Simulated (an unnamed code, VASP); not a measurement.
## One calculation of WC, two programs

```
W C
1.0
     2.90650    0.00000    0.00000
    -1.45325    2.51710    0.00000
     0.00000    0.00000    2.83660
W C
1 1
Cartesian
  0.0000 0.0000 0.0000
  1.4533 0.8390 1.4183
```

Alike in both runs: task relaxation of cell and atoms; functional LDA; k mesh 11 × 11 × 10; no spin polarisation.

```csv
,VASP,unnamed code
version,VASP 6.6.1,unnamed code
potentials or method,"VASP PAW LDA potentials, release 64 (W_sv, C), cutoff 600 eV","plane waves, PAW"
occupations,"methfessel-paxton of order 1, width 0.05 eV","cold, width 0.05 eV"
valence electrons in the cell,18,18
```

```tsv
	VASP	unnamed code	unnamed code less VASP
relaxed volume (Å³/atom)	10.19	10.13	-0.064
relaxed length of the cell vector where the two differ most in proportion (Å)	2.818	2.812	-0.0060
```

LDA's correlation is that of Perdew and Zunger in VASP and of Perdew and Wang (1992) in the unnamed code.

Neither program's run includes spin-orbit coupling.
